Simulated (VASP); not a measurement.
# WS: single point with PBE+U

WS:

```xyz
4
Lattice="0.0000 2.9747 2.9747 5.9495 2.9747 2.9747 5.9495 5.9495 0.0000" Properties=species:S:1:pos:R:3 pbc="T T T"
W     0.0000    2.9747    2.9747
W     2.9747    5.9495    2.9747
S     1.4874    1.4874    1.4874
S     4.4621    4.4621    1.4874
```

```json
{"Program": "VASP 6.6.1", "Task": "single point", "Functional": "PBE", "Potentials or basis": "VASP PAW PBE potentials, release 64 (W_sv, S)", "Cutoff": "520 eV", "k mesh": "12 × 12 × 6", "Occupations": "gaussian, width 0.1 eV", "Spin": "collinear spin", "Starting moments": "[1.0, -1.0, 0.0, 0.0] μB", "Hubbard terms": "W d U = 6.2 eV", "Dipole correction": "no", "Further INCAR settings": "ALGO = Normal; EDIFF = 1e-06; NBANDS = 32"}
```

```json
{"Pressure": "-7.0 GPa", "Band gap on the k mesh": "zero (filled and empty bands overlap)", "Net moment": "0.00 μB per cell", "Site moments": "W +2.81, -2.81; S +0.00 μB", "Valence electrons inside the program's atomic spheres": "W 11.68; S 3.69"}
```

Stress tensor (GPa, compression positive):
```
-6.27  0.00  0.00
 0.00 -7.34  0.00
 0.00  0.00 -7.34
```

Levels at points of the mesh, in eV from the Fermi level:
Spin up:
| k point | band 17 | band 18 | band 19 | band 20 | band 21 | band 22 | band 23 | band 24 |
| --- | --- | --- | --- | --- | --- | --- | --- | --- |
| (0.00, 0.00, 0.00) | -2.94 | -2.81 | -1.50 | -0.62 | 0.89 | 0.89 | 1.58 | 2.89 |
| (0.50, 0.00, 0.00) | -2.81 | -2.21 | -0.72 | -0.48 | 0.80 | 1.41 | 2.36 | 2.53 |
| (0.50, 0.50, 0.00) | -2.71 | -2.33 | -1.49 | -1.49 | -1.25 | 1.41 | 1.74 | 1.74 |
| (0.00, 0.00, 0.50) | -2.78 | -2.34 | -1.17 | -0.44 | 0.18 | 2.33 | 2.47 | 2.71 |
| (0.50, 0.00, 0.50) | -2.70 | -1.83 | -1.72 | -1.55 | -1.55 | 2.19 | 2.19 | 3.08 |
| (0.00, 0.50, 0.50) | -3.16 | -2.80 | -0.99 | 1.26 | 1.26 | 1.61 | 1.70 | 2.53 |
Spin down:
| k point | band 18 | band 19 | band 20 | band 21 | band 22 | band 23 |
| --- | --- | --- | --- | --- | --- | --- |
| (0.00, 0.00, 0.00) | -2.81 | -1.50 | -0.62 | 0.89 | 0.89 | 1.58 |
| (0.50, 0.00, 0.00) | -2.21 | -0.72 | -0.48 | 0.80 | 1.41 | 2.36 |
| (0.50, 0.50, 0.00) | -2.33 | -1.49 | -1.49 | -1.25 | 1.41 | 1.74 |
| (0.00, 0.00, 0.50) | -2.34 | -1.17 | -0.44 | 0.18 | 2.33 | 2.47 |
| (0.50, 0.00, 0.50) | -1.83 | -1.72 | -1.55 | -1.55 | 2.19 | 2.19 |
| (0.00, 0.50, 0.50) | -2.80 | -0.99 | 1.26 | 1.26 | 1.61 | 1.70 |

Eigenvalues of the final occupation matrices:
| site | spin | trace | eigenvalues |
| --- | --- | --- | --- |
| site 1 d | 1 | 3.04 | 0.40 0.40 0.69 0.77 0.78 |
| site 1 d | 2 | 0.29 | 0.02 0.02 0.08 0.08 0.09 |
| site 2 d | 1 | 0.29 | 0.02 0.02 0.08 0.08 0.09 |
| site 2 d | 2 | 3.04 | 0.40 0.40 0.69 0.77 0.78 |

Wall time 22 min on 1 thread of Oxide Virtual Turin-like Processor, with other jobs on the host, peak memory 0.69 GiB.

Caveat: the cell stands under tension; spin-orbit coupling is left out, which moves the levels of the heavy elements.
